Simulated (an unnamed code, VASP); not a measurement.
# MoS2 in VASP and in the unnamed code

```
CELL_PARAMETERS angstrom
3.17302 0.00000 0.00000
-1.58651 2.74792 0.00000
0.00000 0.00000 12.43591
ATOMIC_POSITIONS crystal
Mo 0.33333 0.66667 0.25000
Mo 0.66667 0.33333 0.75000
S 0.33333 0.66667 0.62490
S 0.66667 0.33333 0.12490
S 0.33333 0.66667 0.87510
S 0.66667 0.33333 0.37510
```

Alike in both runs: task single point; functional HSE06; k mesh 6 × 6 × 2; no spin polarisation.

```csv
,VASP,unnamed code
version,VASP 6.6.1,unnamed code
potentials or method,"VASP PAW PBE potentials, release 64 (Mo_sv, S)","plane waves, PAW"
plane-wave cutoff (eV),520,420
occupations,"gaussian, width 0.01 eV",fixed
valence electrons in the cell,52,52
```

|  | VASP | unnamed code | unnamed code less VASP |
| --- | --- | --- | --- |
| gap on the k mesh at the Fermi level (eV) | 1.50 | 1.48 | -0.020 |
| pressure (GPa) | -2.6 | -2.4 | +0.23 |
| traceless stress, the component that is largest in VASP (GPa) | 0.77 | 0.87 | +0.102 |
| rms of the force components (eV/Å) | 0.205 | 0.191 | -0.0132 |

Atom by atom the forces differ by 0.013 eV/Å (rms over components). The unnamed code's warnings: stress exchange threshold loose, stress scf threshold loose.

How long it took:

|  | VASP | unnamed code |
| --- | --- | --- |
| wall time | not given | 52 s |
| run on | 4 cores (one MPI rank each) | 4 threads |
| processor | Intel Xeon Platinum 8259CL (Skylake/Cascade Lake) | Arm Neoverse V1 |
| launch command | `mpirun -np 4 vasp_std > vasp.out` | `dft run input.yaml --threads 4 --pin off --max-ram 5529MiB --backend cpu --events-out ev --progress --plain --runs-dir out` |

Each time is that of a single run on a shared host, so it is rough. A time includes anything else that the run computed. The unnamed code was a development build.
